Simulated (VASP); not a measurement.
AlN: single point with r2SCAN

The system is AlN.

```
Al N
1.0
    -0.04585    2.03358    2.03358
     2.03358   -0.04585    2.03358
     2.03358    2.03358   -0.04585
Al N
1 1
Direct
  0.00000 0.00000 0.00000
  0.50000 0.50000 0.50000
```

This cell differs from its parent crystal: epitaxial 111 strain +3.0%.

| Item | Value |
| --- | --- |
| Program | VASP 6.6.1 |
| Task | single point |
| Functional | r2SCAN |
| Potentials or basis | VASP PAW PBE potentials, release 64 (Al, N) |
| Cutoff | 520 eV |
| k mesh | 10 × 10 × 10 |
| Occupations | gaussian, width 0.01 eV |
| Spin | no spin polarisation |

```yaml
Pressure: -14.3 GPa
Band_gap_on_the_k_mesh: 4.57 eV (least direct gap 5.42 eV)
```

Stress tensor (GPa, compression positive):
```
-14.31   6.79   6.79
  6.79 -14.31   6.79
  6.79   6.79 -14.31
```

Levels at points of the mesh, in eV from the valence-band top:
| k point | band 1 | band 2 | band 3 | band 4 | band 5 | band 6 | band 7 | band 8 |
| --- | --- | --- | --- | --- | --- | --- | --- | --- |
| (0.00, 0.00, 0.00) | -18.24 | -0.44 | -0.44 | 0.00 | 5.42 | 12.10 | 12.10 | 13.20 |
| (0.50, 0.00, 0.00) | -15.25 | -8.49 | -1.42 | -1.13 | 6.40 | 11.18 | 11.60 | 13.40 |
| (0.50, 0.50, 0.00) | -14.29 | -7.50 | -3.28 | -2.82 | 4.57 | 5.89 | 14.36 | 17.45 |
| (0.50, 0.50, 0.50) | -15.03 | -8.17 | -1.58 | -1.58 | 5.83 | 10.66 | 10.66 | 13.83 |

Wall time 55 s on 1 thread of AMD EPYC 9R45 96-Core Processor (Zen 5), on a shared host, peak memory 0.12 GiB.

Caveat: the cell differs from its parent crystal (epitaxial 111 strain +3.0%); the cell stands under tension; the structure was generated, so it needn't be the stable form of AlN; the PAW data sets were made with another functional, which shifts forces and pressure a little. A k mesh can miss the band edges.
